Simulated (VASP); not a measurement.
Here is a VASP 6.6.1 calculation.

Contents of POSCAR:

```
PbSe
1.0
    0.0000000000      3.0889948006      3.0889948006
    3.0889948006      0.0000000000      3.0889948006
    3.0889948006      3.0889948006      0.0000000000
Pb Se
1 1
Direct
    0.5000000000      0.5000000000      0.5000000000
    0.0323729907      0.0323729907     -0.0323729907
```

File INCAR.step1:

```
SYSTEM = PbSe
PREC = Accurate
ENCUT = 520
ISMEAR = 0
SIGMA = 0.05
LREAL = .FALSE.
LASPH = .TRUE.
NELM = 60
NBANDS = 17
GGA = PE
ALGO = Normal
EDIFF = 1E-4
LWAVE = .TRUE.
LCHARG = .FALSE.
```

File INCAR.step2:

```
SYSTEM = PbSe
PREC = Accurate
ENCUT = 520
EDIFF = 1E-6
ISMEAR = 0
SIGMA = 0.05
LREAL = .FALSE.
LASPH = .TRUE.
NELM = 60
ALGO = Normal
ISIF = 2
LWAVE = .FALSE.
LCHARG = .FALSE.
METAGGA = R2SCAN
LMIXTAU = .TRUE.
NBANDS = 17
ISTART = 1
```

File KPOINTS:

```
regular mesh
0
G
  10 10 10
  0 0 0
```

Potentials or basis: VASP PAW PBE potentials, release 64 (Pb_d, Se).

Command:

```sh
$ cat potpaw_PBE.64/Pb_d/POTCAR potpaw_PBE.64/Se/POTCAR > POTCAR
$ cp INCAR.step1 INCAR
$ mpirun -np 1 vasp_std > vasp.out
$ cp INCAR.step2 INCAR
$ mpirun -np 1 vasp_std > vasp.out
```

Problem. Estimate the band gap on the k mesh.

Solution. 0.91 eV.

Problem. Predict the pressure.

Solution. 0.6 GPa.

Problem. Predict the largest force.

Solution. 0.147 eV/Å.

Stress tensor (GPa, compression positive):
```
0.08 0.00 0.00
0.00 0.08 0.00
0.00 0.00 1.52
```

Caveat: the cell differs from its parent crystal (atom 2 (Se) moved 0.2 Å along z); the PAW data sets were made with another functional, which shifts forces and pressure a little; spin-orbit coupling is left out, which moves the levels of the heavy elements. A k mesh can miss the band edges.

Timing: the r2SCAN single point behind this (2 atoms in its input) took 1.8 min (wall time) on one MPI rank of Intel Xeon 6975P-C (Granite Rapids). The host was shared with other jobs.
